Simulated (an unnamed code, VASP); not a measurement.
SnO2 in VASP and in the unnamed code

Contents of INCAR:

```
SYSTEM = SnO2
PREC = Accurate
ENCUT = 520
EDIFF = 1E-7
ISMEAR = 0
SIGMA = 0.02
LREAL = .FALSE.
LASPH = .TRUE.
NELM = 100
ALGO = Normal
ISIF = 2
LWAVE = .FALSE.
LCHARG = .TRUE.
GGA = CA
LVHAR = .TRUE.
NBANDS = 64
KPAR = 4
```

The input KPOINTS:

```
Automatic mesh
0
G
  6 6 6
  0 0 0
```

Contents of POSCAR:

```
SnO2
1.0
   -3.1904240030      3.3392222528      3.3392226050
    3.1904240030     -3.3392222528      3.3392226050
    3.1645966867      3.3662541298     -3.3121907251
Sn O
4 8
Direct
    0.9999851733      0.2499851263      0.7499999686
    0.0000148267      0.7500148737      0.2500000314
    0.5000000000      0.5000000000      0.5000000000
    0.5000000000      0.0000000000      0.0000000000
    0.1937190680      0.1936209396      0.4992559875
    0.6938288444      0.7496542571      0.9440980782
    0.1937191340      0.6936005303      0.9992356188
    0.3061948790      0.7503693829      0.5559019148
    0.6938051210      0.2496306171      0.4440980852
    0.3061711556      0.2503457429      0.0559019218
    0.8062808660      0.3063994697      0.0007643812
    0.8062809320      0.8063790604      0.5007440125
```

Input for the unnamed code:

```yaml
crystal:
  lattice:
    - [-3.190424003, 3.3392222528, 3.339222605]
    - [3.190424003, -3.3392222528, 3.339222605]
    - [3.1645966867, 3.3662541298, -3.3121907251]
  atoms:
    - { symbol: Sn, position: [0.9999851733, 0.2499851263, 0.7499999686] }
    - { symbol: Sn, position: [1.48267e-05, 0.7500148737, 0.2500000314] }
    - { symbol: Sn, position: [0.5, 0.5, 0.5] }
    - { symbol: Sn, position: [0.5, 0.0, 0.0] }
    - { symbol: O, position: [0.193719068, 0.1936209396, 0.4992559875] }
    - { symbol: O, position: [0.6938288444, 0.7496542571, 0.9440980782] }
    - { symbol: O, position: [0.193719134, 0.6936005303, 0.9992356188] }
    - { symbol: O, position: [0.306194879, 0.7503693829, 0.5559019148] }
    - { symbol: O, position: [0.693805121, 0.2496306171, 0.4440980852] }
    - { symbol: O, position: [0.3061711556, 0.2503457429, 0.0559019218] }
    - { symbol: O, position: [0.806280866, 0.3063994697, 0.0007643812] }
    - { symbol: O, position: [0.806280932, 0.8063790604, 0.5007440125] }
basis:
  ecutwfc: 420
kpoints:
  mp_grid: { grid: [6, 6, 6] }
  band_path: { path: [VBM, CBM], npoints: 2 }
hamiltonian:
  xc: lda
scf:
  occupations: { method: gaussian, width: 0.02 }
output:
  forces: true
  stress: true
  eigenvalues: true
checkpoint:
  read: start.run
  write: ck
  compress: false
  write_wavefunctions: false
  write_every: 100000
```

Alike in both runs: task single point; functional LDA; k mesh 6 × 6 × 6; occupations gaussian, width 0.02 eV; no spin polarisation.

```csv
,VASP,unnamed code
version,VASP 6.6.1,unnamed code
potentials or method,"VASP PAW LDA potentials, release 64 (Sn_d, O)","scalar-relativistic, plane waves, PAW"
plane-wave cutoff (eV),520,420
valence electrons in the cell,104,104
```

|  | VASP | unnamed code | unnamed code less VASP |
| --- | --- | --- | --- |
| gap on the k mesh at the Fermi level (eV) | 1.21 | 1.18 | -0.035 |
| least direct gap on the mesh (eV) | 1.21 | 1.18 | -0.035 |
| pressure (GPa) | 1.3 | 0.2 | -1.08 |
| traceless stress, the component that is largest in VASP (GPa) | -1.45 | -1.28 | +0.164 |
| rms of the force components (eV/Å) | 0.010 | 0.002 | -0.0090 |

LDA's correlation is that of Perdew and Zunger in VASP and of Perdew and Wang (1992) in the unnamed code. Atom by atom the forces differ by 0.011 eV/Å (rms over components).

How long it took:

|  | VASP | unnamed code |
| --- | --- | --- |
| wall time | not given | 29 s |
| run on | 4 cores (one MPI rank each) | 2 threads |
| processor | virtual AMD Turin | Intel Xeon 6975P-C (Granite Rapids) |
| launch command | `mpirun -np 4 vasp_std > vasp.out` | `dft run input.yaml --threads 2 --pin off --max-ram 5120MiB --backend cpu --events-out ev --progress --plain --runs-dir out` |

Each run was timed once on a host shared with other jobs, which can slow it. A time includes anything else that the run computed. The unnamed code was a development build. These times show the scale of the cost.
